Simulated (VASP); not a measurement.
# V2O5 (P6/mmm) in VASP: a series of runs, part 2 of 3

VASP 6.6.1. Earlier steps stand in the parts before.

## Step 3: Single point, PBE, collinear spin, ferromagnetic start

INCAR reads:

```
SYSTEM = V2O5
  ALGO = Normal
  EDIFF = 1E-6
  ENCUT = 520
  GGA = PE
  ISIF = 2
  ISMEAR = 0
  ISPIN = 2
  LASPH = .TRUE.
  LCHARG = .TRUE.
  LELF = .TRUE.
  LMAXMIX = 4
  LORBIT = 11
  LREAL = .FALSE.
  LVHAR = .TRUE.
  LWAVE = .FALSE.
  MAGMOM = 2 2 0 0 0 0 0
  NBANDS = 41
  NELM = 150
  PREC = Accurate
  SIGMA = 0.1
```

KPOINTS reads:

```
k-points
0
G
  3 3 4
  0 0 0
```

POSCAR reads:

```
V2O5
1.0
    6.1658512873      0.0000000000      0.0000000000
   -3.0829256437      5.3397838508      0.0000000000
    0.0000000000      0.0000000000      3.6565627282
V O
2 5
Direct
    0.3333333333      0.6666666667      0.5000000000
    0.6666666667      0.3333333333      0.5000000000
    0.3333333333      0.6666666667      0.0000000000
    0.0000000000      0.5000000000      0.5000000000
    0.5000000000      0.5000000000      0.5000000000
    0.5000000000      0.0000000000      0.5000000000
    0.6666666667      0.3333333333      0.0000000000
```

Potentials or basis: VASP PAW PBE potentials, release 64 (V_sv, O).

Started as:

```bash
$ cat potpaw_PBE.64/V_sv/POTCAR potpaw_PBE.64/O/POTCAR > POTCAR
$ mpirun -np 1 vasp_std > vasp.out
```

OUTCAR:

```text
SYSTEM = V2O5
   EDIFF = 1E-6
   ENCUT = 520
   GGA = PE
   ISIF = 2
   ISMEAR = 0
   ISPIN = 2
   LASPH = .TRUE.
   LORBIT = 11
   LREAL = .FALSE.
   NELM = 150
   PREC = Accurate

 ion  position               nearest neighbor table
   1  0.333  0.667  0.500-   4 1.78   6 1.78   5 1.78   3 1.83   3 1.83
   2  0.667  0.333  0.500-   4 1.78   6 1.78   5 1.78   7 1.83   7 1.83
   3  0.333  0.667  0.000-   1 1.83   1 1.83
   4  0.000  0.500  0.500-   1 1.78   2 1.78
   5  0.500  0.500  0.500-   1 1.78   2 1.78
   6  0.500  0.000  0.500-   1 1.78   2 1.78
   7  0.667  0.333  0.000-   2 1.83   2 1.83

  LATTYP: Found a hexagonal cell.
 ALAT       =     6.1658512873
 C/A-ratio  =     0.5930345313

  Lattice vectors:

 A1 = (   6.1658512873,   0.0000000000,   0.0000000000)
 A2 = (  -3.0829256437,   5.3397838508,   0.0000000000)
 A3 = (   0.0000000000,   0.0000000000,   3.6565627282)

Analysis of symmetry for initial positions (statically):
=====================================================================
 Subroutine PRICEL returns:
 Original cell was already a primitive cell.

 Routine SETGRP: Setting up the symmetry group for a
 hexagonal supercell.

 Subroutine GETGRP returns: Found 24 space group operations
 (whereof 24 operations were pure point group operations)
 out of a pool of 24 trial point group operations.

The static configuration has the point symmetry D_6h.

Analysis of symmetry for dynamics (positions and initial velocities):
=====================================================================
 Subroutine PRICEL returns:
 Original cell was already a primitive cell.

 Routine SETGRP: Setting up the symmetry group for a
 hexagonal supercell.

 Subroutine GETGRP returns: Found 24 space group operations
 (whereof 24 operations were pure point group operations)
[... 171 lines left out ...]
  band No.  band energies     occupation
      1     -65.5677      1.00000
      2     -65.5645      1.00000
      3     -39.5223      1.00000
      4     -39.5223      1.00000
      5     -39.4678      1.00000
      6     -39.4678      1.00000
[... 376 lines left out ...]
     39       8.3449      0.00000
     40       8.7743      0.00000
 Fermi energy:        -0.1061479127

 spin component 2

 k-point     1 :       0.0000    0.0000    0.0000
  band No.  band energies     occupation
      1     -65.5678      1.00000
      2     -65.5646      1.00000
      3     -39.5224      1.00000
      4     -39.5224      1.00000
      5     -39.4679      1.00000
      6     -39.4679      1.00000
[... 376 lines left out ...]
     39       8.3447      0.00000
     40       8.7742      0.00000
 [bands above 40 left out]

------------------------ aborting loop because EDIFF is reached ----------------------------------------

  FORCE on cell =-STRESS in cart. coord.  units (eV):
  Direction    XX          YY          ZZ          XY          YZ          ZX
  --------------------------------------------------------------------------------------
  -------------------------------------------------------------------------------------
  Total        0.4541302      0.4541302      0.4977212     -0.0000000      0.0000000      0.0000000
  in kB        6.0436761      6.0436761      6.6237969     -0.0000000      0.0000000      0.0000000
  external PRESSURE =       6.2370497 kB  Pullay stress =       0.0000000 kB

 VOLUME and BASIS-vectors are now :
 -----------------------------------------------------------------------------
  energy-cutoff  :      520.00
  volume of cell :      120.39
      direct lattice vectors                 reciprocal lattice vectors
     6.165851287  0.000000000  0.000000000     0.162183607  0.093636749  0.000000000
    -3.082925644  5.339783851  0.000000000     0.000000000  0.187273498  0.000000000
     0.000000000  0.000000000  3.656562728     0.000000000  0.000000000  0.273480882

 POSITION                                       TOTAL-FORCE (eV/Angst)
 -----------------------------------------------------------------------------------
     -0.00000      3.55986      1.82828        -0.000000      0.000000     -0.000000
      3.08293      1.77993      1.82828         0.000000     -0.000000     -0.000000
     -0.00000      3.55986      0.00000        -0.000000     -0.000000     -0.000000
     -1.54146      2.66989      1.82828        -0.000000      0.000000     -0.000000
      1.54146      2.66989      1.82828        -0.000000      0.000000     -0.000000
      3.08293      0.00000      1.82828        -0.000000      0.000000     -0.000000
      3.08293      1.77993      0.00000        -0.000000      0.000000      0.000000
 -----------------------------------------------------------------------------------
    total drift:                               -0.000000      0.000000     -0.000000

  FREE ENERGIE OF THE ION-ELECTRON SYSTEM (eV)
  ---------------------------------------------------
  free  energy   TOTEN  =       -57.7447941728 eV

  energy  without entropy=      -57.7320606463  energy(sigma->0) =      -57.73842741

 total charge

# of ion       s       p       d       tot
------------------------------------------
    1        2.343   6.419   3.009  11.771
    2        2.343   6.419   3.009  11.771
    3        1.585   3.419   0.000   5.004
    4        1.580   3.452   0.000   5.032
    5        1.580   3.452   0.000   5.032
    6        1.580   3.452   0.000   5.032
    7        1.585   3.419   0.000   5.004
--------------------------------------------------
tot         12.597  30.032   6.017  48.646

 magnetization (x)

# of ion       s       p       d       tot
------------------------------------------
    1       -0.000  -0.000  -0.000  -0.000
    2       -0.000  -0.000  -0.000  -0.000
    3        0.000   0.000   0.000   0.000
    4        0.000   0.000   0.000   0.000
    5        0.000   0.000   0.000   0.000
    6        0.000   0.000   0.000   0.000
    7        0.000   0.000   0.000   0.000
--------------------------------------------------
tot          0.000   0.000  -0.000  -0.000
```

Run time: 2.7 min. Hardware: 1 thread of Oxide Virtual Turin-like, shared host; peak memory 0.27 GiB.

What came out:

```yaml
Free_energy: -57.7448 eV
Pressure: 0.6 GPa
Band_gap_on_the_k_mesh: 0.15 eV (least direct gap 0.68 eV)
Net_moment: 0.00 μB per cell
Valence_electrons_inside_the_program's_atomic_spheres: V 11.77; O 5.00, 5.03 (each value once)
```

Levels at points of the mesh, in eV from the valence-band top:
Spin up:
```csv
k point,band 25,band 26,band 27,band 28,band 29,band 30,band 31,band 32
"(0.00, 0.00, 0.00)",-1.79,-0.83,-0.83,-0.53,0.15,0.15,0.94,0.94
"(0.00, 0.00, 0.50)",-2.31,-1.84,0.00,0.00,0.82,0.82,2.64,2.64
```
Spin down:
```csv
k point,band 24,band 25,band 26,band 27,band 28,band 29,band 30,band 31,band 32,band 33
"(0.00, 0.00, 0.00)",-1.79,-1.79,-0.83,-0.83,-0.53,0.15,0.15,0.94,0.94,2.31
"(0.00, 0.00, 0.50)",-2.86,-2.31,-1.84,0.00,0.00,0.82,0.82,2.64,2.64,3.00
```

Caveat: the k points lie up to 0.43 Å⁻¹ apart; the moments typed at the start vanished in this run; semilocal functionals underestimate gaps, and a narrow one can read as zero. A k mesh can miss the band edges.

## Step 4: Relaxation of cell and atoms, PBE

INCAR reads:

```
PREC = Accurate ; ENCUT = 600
EDIFF = 1E-6 ; ISMEAR = 0
SIGMA = 0.1 ; LREAL = False
LASPH = True ; NELM = 60
ALGO = Normal ; ISIF = 3
LWAVE = False ; LCHARG = False
GGA = PE ; IBRION = 2
NSW = 90 ; EDIFFG = -0.04
```

KPOINTS reads:

```
Automatic mesh
0
Gamma
  3 3 6
```

POSCAR is that of step 3.

Potentials or basis: VASP PAW PBE potentials, release 64 (V_sv, O).

Started as:

```bash
$ cat potpaw_PBE.64/V_sv/POTCAR potpaw_PBE.64/O/POTCAR > POTCAR
$ mpirun -np 1 vasp_std > vasp.out
```

OUTCAR:

```text
PREC = Accurate
   ENCUT = 600
   EDIFF = 1E-6
   ISMEAR = 0
   LREAL = False
   LASPH = True
   NELM = 60
   ISIF = 3
   GGA = PE
   IBRION = 2
   NSW = 90
   EDIFFG = -0.04

 ion  position               nearest neighbor table
   1  0.333  0.667  0.500-   4 1.78   6 1.78   5 1.78   3 1.83   3 1.83
   2  0.667  0.333  0.500-   4 1.78   6 1.78   5 1.78   7 1.83   7 1.83
   3  0.333  0.667  0.000-   1 1.83   1 1.83
   4  0.000  0.500  0.500-   1 1.78   2 1.78
   5  0.500  0.500  0.500-   1 1.78   2 1.78
   6  0.500  0.000  0.500-   1 1.78   2 1.78
   7  0.667  0.333  0.000-   2 1.83   2 1.83

  LATTYP: Found a hexagonal cell.
 ALAT       =     6.1658512873
 C/A-ratio  =     0.5930345313

  Lattice vectors:

 A1 = (   6.1658512873,   0.0000000000,   0.0000000000)
 A2 = (  -3.0829256437,   5.3397838508,   0.0000000000)
 A3 = (   0.0000000000,   0.0000000000,   3.6565627282)

Analysis of symmetry for initial positions (statically):
=====================================================================
 Subroutine PRICEL returns:
 Original cell was already a primitive cell.

 Routine SETGRP: Setting up the symmetry group for a
 hexagonal supercell.

 Subroutine GETGRP returns: Found 24 space group operations
 (whereof 24 operations were pure point group operations)
 out of a pool of 24 trial point group operations.

The static configuration has the point symmetry D_6h.

Analysis of symmetry for dynamics (positions and initial velocities):
=====================================================================
 Subroutine PRICEL returns:
 Original cell was already a primitive cell.

 Routine SETGRP: Setting up the symmetry group for a
 hexagonal supercell.

 Subroutine GETGRP returns: Found 24 space group operations
 (whereof 24 operations were pure point group operations)
 out of a pool of 24 trial point group operations.

The dynamic configuration has the point symmetry D_6h.

 Subroutine INISYM returns: Found 24 space group operations
 (whereof 24 operations are pure point group operations),
 and found     1 'primitive' translations

----------------------------------------------------------------------------------------

                                     Primitive cell

  volume of cell :     120.3898

  direct lattice vectors                    reciprocal lattice vectors
     6.165851287  0.000000000  0.000000000     0.162183607  0.093636749  0.000000000
    -3.082925644  5.339783851  0.000000000     0.000000000  0.187273498  0.000000000
     0.000000000  0.000000000  3.656562728     0.000000000  0.000000000  0.273480882

  length of vectors
     6.165851287  6.165851287  3.656562728     0.187273498  0.187273498  0.273480882

  position of ions in fractional coordinates (direct lattice)
     0.333333333  0.666666667  0.500000000
     0.666666667  0.333333333  0.500000000
     0.333333333  0.666666667  0.000000000
     0.000000000  0.500000000  0.500000000
     0.500000000  0.500000000  0.500000000
     0.500000000  0.000000000  0.500000000
     0.666666667  0.333333333  0.000000000

  ion indices of the primitive-cell ions
   primitive index   ion index
                 1           1
                 2           2
                 3           3
                 4           4
                 5           5
                 6           6
                 7           7

----------------------------------------------------------------------------------------

 KPOINTS: Automatic mesh

Automatic generation of k-mesh.
 Grid dimensions read from file:
 generate k-points for:    3    3    6

 Generating k-lattice:

  Cartesian coordinates                     Fractional coordinates (reciprocal lattice)
     0.054061202  0.031212250  0.000000000     0.333333333  0.000000000  0.000000000
     0.000000000  0.062424499  0.000000000     0.000000000  0.333333333  0.000000000
     0.000000000  0.000000000  0.045580147     0.000000000  0.000000000  0.166666667

  Length of vectors
     0.062424499  0.062424499  0.045580147

  Shift w.r.t. Gamma in fractional coordinates (k-lattice)
     0.000000000  0.000000000  0.000000000

 Subroutine IBZKPT returns following result:
 ===========================================

 Found     12 irreducible k-points:

 Following reciprocal coordinates:
            Coordinates               Weight
  0.000000  0.000000  0.000000      1.000000
  0.333333  0.000000  0.000000      6.000000
  0.333333  0.333333  0.000000      2.000000
  0.000000  0.000000  0.166667      2.000000
  0.333333  0.000000  0.166667     12.000000
  0.333333  0.333333  0.166667      4.000000
  0.000000  0.000000  0.333333      2.000000
  0.333333  0.000000  0.333333     12.000000
  0.333333  0.333333  0.333333      4.000000
  0.000000  0.000000  0.500000      1.000000
  0.333333  0.000000  0.500000      6.000000
  0.333333  0.333333  0.500000      2.000000
   k-points           NKPTS =     12   k-points in BZ     NKDIM =     12   number of bands    NBANDS=     33
   number of dos      NEDOS =    301   number of ions     NIONS =      7
   total plane-waves  NPLWV =  75000
   dimension x,y,z NGX =    50 NGY =   50 NGZ =   30
   dimension x,y,z NGXF=   100 NGYF=  100 NGZF=   60
   ions per type =               2   5
   NGX,Y,Z   is equivalent  to a cutoff of  13.48, 13.48, 13.64 a.u.
   NGXF,Y,Z  is equivalent  to a cutoff of  26.96, 26.96, 27.28 a.u.
 SYSTEM =  unknown system
   PREC   = accura    normal or accurate (medium, high low for compatibility)
   ISTART =      0    job   : 0-new  1-cont  2-samecut
   ICHARG =      2    charge: 1-file 2-atom 10-const
   ISPIN  =      1    spin polarized calculation?
   LNONCOLLINEAR =      F non collinear calculations
   LSORBIT =      F    spin-orbit coupling
   LASPH  =      T    aspherical Exc in radial PAW
   ENCUT  =  600.0 eV  44.10 Ry    6.64 a.u.  12.31 12.31  7.30*2*pi/ulx,y,z
   NELM   =     60;   NELMIN=  2; NELMDL= -5     # of ELM steps
   EDIFF  = 0.1E-05   stopping-criterion for ELM
   LREAL  =      F    real-space projection
   EDIFFG = -.4E-01   stopping-criterion for IOM
   NSW    =     90    number of steps for IOM
   IBRION =      2    ionic relax: 0-MD 1-quasi-New 2-CG
   NFREE  =      1    steps in history (QN), initial steepest desc. (CG)
   ISIF   =      3    stress and relaxation
   ISYM   =      2    0-nonsym 1-usesym 2-fastsym
   POTIM  = 0.5000    time-step for ionic-motion
   TEBEG  =    0.0;   TEEND  =   0.0 temperature during run
   PSTRESS=    0.0 pullay stress
   NELECT =      56.0000    total number of electrons
   NUPDOWN=      -1.0000    fix difference up-down
   EMIN   =  10.00;   EMAX   =-10.00  energy-range for DOS
   EFERMI =   0.00;   METHOD = LEGACY
   ISMEAR =     0;   SIGMA  =   0.10  broadening in eV -4-tet -1-fermi 0-gaus
   EFERMI_NEDOS =   21; number of points for ismear=-14 and -15
   IALGO  =     38    algorithm
   IMIX   =      4    mixing-type and parameters
     AMIX     =   0.40;   BMIX     =  1.00
     AMIX_MAG =   1.60;   BMIX_MAG =  1.00
  volume/ion in A,a.u.               =      17.20       116.06
  Fermi-wavevector in a.u.,A,eV,Ry     =   1.268453  2.397028 21.891394  1.608972
  Thomas-Fermi vector in A             =   2.401547
   LORBIT       =      0    0 simple, 1 ext, 2 COOP (PROOUT), +10 PAW based schemes
   GGA     = PE    functional components
   LHFCALC =     F    Hartree Fock is set to
   AEXX    =    0.0000 exact exchange contribution
   IVDW    =     0    specifies the selected vdW correction
   LEPSILON=     F    determine dielectric tensor
   LRPA    =     F    only Hartree local field effects (RPA)
 conjugate gradient relaxation of ions
 non-spin polarized calculation
 Gauss-broadening in eV      SIGMA  =   0.10
  energy-cutoff  :      600.00
  volume of cell :      120.39
 maximum number of plane-waves:      4047
 NGX is ok and might be reduce to    50
   NGX = 25   NGY = 25   NGZ = 15

--------------------------------------- Ionic step        1  -------------------------------------------

 number of electron      56.0000005 magnetization

 Free energy of the ion-electron system (eV)
  ---------------------------------------------------
  ext. energy  EPLUGINS =         0.00000000
  ---------------------------------------------------
  free energy    TOTEN  =       -57.80084728 eV

  energy without entropy =      -57.79309607  energy(sigma->0) =      -57.79697167

------------------------ aborting loop because EDIFF is reached ----------------------------------------

  FORCE on cell =-STRESS in cart. coord.  units (eV):
  Direction    XX          YY          ZZ          XY          YZ          ZX
  --------------------------------------------------------------------------------------
  -------------------------------------------------------------------------------------
  Total        0.3095580      0.3095580      0.2629994     -0.0000000      0.0000000      0.0000000
  in kB        4.1196743      4.1196743      3.5000612     -0.0000000      0.0000000      0.0000000
  external PRESSURE =       3.9131366 kB  Pullay stress =       0.0000000 kB
[... 67 lines left out ...]
  energy  without entropy=      -57.7928237575  energy(sigma->0) =      -57.79682941

--------------------------------------- Ionic step        3  -------------------------------------------

 number of electron      56.0000004 magnetization

 Free energy of the ion-electron system (eV)
  ---------------------------------------------------
  ext. energy  EPLUGINS =         0.00000000
  ---------------------------------------------------
  free energy    TOTEN  =       -57.80130257 eV

  energy without entropy =      -57.79341941  energy(sigma->0) =      -57.79736099

 E-fermi :  -0.1287     XC(G=0):  -7.8749

 val. band max:       -0.2033859096   @ k =   0.0000   0.0000   0.5000
 cond. band min:      -0.0463431725   @ k =   0.0000   0.0000   0.0000
 fundamental gap:      0.1570427372
 Fermi energy:        -0.1286952889

 k-point     1 :       0.0000    0.0000    0.0000
  band No.  band energies     occupation
      1     -65.5879      2.00000
      2     -65.5848      2.00000
      3     -39.5404      2.00000
      4     -39.5404      2.00000
      5     -39.4867      2.00000
      6     -39.4867      2.00000
[... 455 lines left out ...]
  FREE ENERGIE OF THE ION-ELECTRON SYSTEM (eV)
  ---------------------------------------------------
  free  energy   TOTEN  =       -57.8013025726 eV

  energy  without entropy=      -57.7934194108  energy(sigma->0) =      -57.79736099

 reached required accuracy - stopping structural energy minimisation
```

Wall time 2.9 min (1 thread of Oxide Virtual Turin-like, shared host); peak memory 0.25 GiB.

What came out:

```
Free energy                           : -57.8013 eV
Relaxed volume                        : 17.25 Å³/atom
Relaxed cell                          : a = 6.172 Å, b = 6.172 Å, c = 3.660 Å, α = 90.00°, β = 90.00°, γ = 120.00°
Space group after relaxing (to 0.1 Å) : P6/mmm (No. 191)
Energy gained by relaxing             : 0.1 meV/atom
Ionic steps                           : 3
Pressure after relaxing               : 0.0 GPa
Band gap on the k mesh                : 0.16 eV (least direct gap 0.69 eV)
```

Stress tensor (GPa, compression positive):
```
 0.03  0.00  0.00
 0.00  0.03  0.00
 0.00  0.00 -0.08
```

Step by step:
| step | energy change (eV) | largest force (eV/Å) | pressure (GPa) | volume (Å³) |
| --- | --- | --- | --- | --- |
| 1 | 0.0000 | 0.0000 | 0.39 | 120.39 |
| 2 | 0.0000 | 0.0000 | -0.41 | 121.12 |
| 3 | -0.0005 | 0.0000 | -0.01 | 120.76 |

Final structure:
```yaml
crystal:
  lattice:
    - [6.17241, 0.00000, 0.00000]
    - [-3.08621, 5.34546, 0.00000]
    - [0.00000, 0.00000, 3.65987]
  atoms:
    - { symbol: V, position: [0.33333, 0.66667, 0.50000] }
    - { symbol: V, position: [0.66667, 0.33333, 0.50000] }
    - { symbol: O, position: [0.33333, 0.66667, 0.00000] }
    - { symbol: O, position: [0.00000, 0.50000, 0.50000] }
    - { symbol: O, position: [0.50000, 0.50000, 0.50000] }
    - { symbol: O, position: [0.50000, 0.00000, 0.50000] }
    - { symbol: O, position: [0.66667, 0.33333, 0.00000] }
```

Caveat: semilocal functionals underestimate gaps, and a narrow one can read as zero.

(Part 2 of 3 ends here.)
